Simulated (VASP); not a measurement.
Wanted: the native input for a VASP 6.6.1 run.

```
Task                   : single point
Functional             : r2SCAN
Dispersion             : rVV10
Potentials or basis    : VASP PAW PBE potentials, release 64 (V_sv)
Cutoff                 : 550 eV
k mesh                 : 20 × 20 × 20
Occupations            : gaussian, width 0.1 eV
Spin                   : no spin polarisation
Dipole correction      : no
Further INCAR settings : ALGO = Normal; EDIFF = 1e-06; NBANDS = 12
```

V:

```
V
1.0
    -1.48845    1.48845    1.48845
     1.48845   -1.48845    1.48845
     1.48845    1.48845   -1.48845
V
1
Direct
  0.00000 0.00000 0.00000
```

These files were run (other wordings do the same):

POSCAR

```
V
1.0
   -1.4884534714      1.4884534714      1.4884534714
    1.4884534714     -1.4884534714      1.4884534714
    1.4884534714      1.4884534714     -1.4884534714
V
1
Direct
    0.0000000000      0.0000000000      0.0000000000
```

INCAR.step1

```
  ALGO = Normal
  EDIFF = 1E-5
  ENCUT = 550
  GGA = PE
  GGA_COMPAT = False
  ISMEAR = 0
  LASPH = True
  LCHARG = False
  LREAL = False
  LWAVE = True
  NBANDS = 12
  NELM = 120
  PREC = Accurate
  SIGMA = 0.1
```

INCAR.step2

```
  ALGO = Normal
  BPARAM = 11.95
  CPARAM = 0.0093
  EDIFF = 1E-6
  ENCUT = 550
  GGA_COMPAT = False
  ISIF = 2
  ISMEAR = 0
  ISTART = 1
  IVDW_NL = 2
  LASPH = True
  LCHARG = False
  LMIXTAU = True
  LREAL = False
  LUSE_VDW = True
  LWAVE = False
  METAGGA = R2SCAN
  NBANDS = 12
  NELM = 120
  PREC = Accurate
  SIGMA = 0.1
```

KPOINTS

```
k-points
0
Gamma
  20 20 20
```

Potentials or basis: VASP PAW PBE potentials, release 64 (V_sv).

Launch:

```bash
$ cat potpaw_PBE.64/V_sv/POTCAR > POTCAR
$ cp INCAR.step1 INCAR
$ mpirun -np 1 vasp_std > vasp.out
$ cp INCAR.step2 INCAR
$ mpirun -np 1 vasp_std > vasp.out
```

Results of the run:

The pressure is 0.3 GPa. The band gap on the k mesh is zero (an odd number of electrons rules out a gap without spin polarisation).

Caveat: the PAW data sets were made with another functional, which shifts forces and pressure a little.

Wall time 3.4 min on 1 thread of Intel Xeon 8481C, with other jobs on the host, peak memory 0.21 GiB.
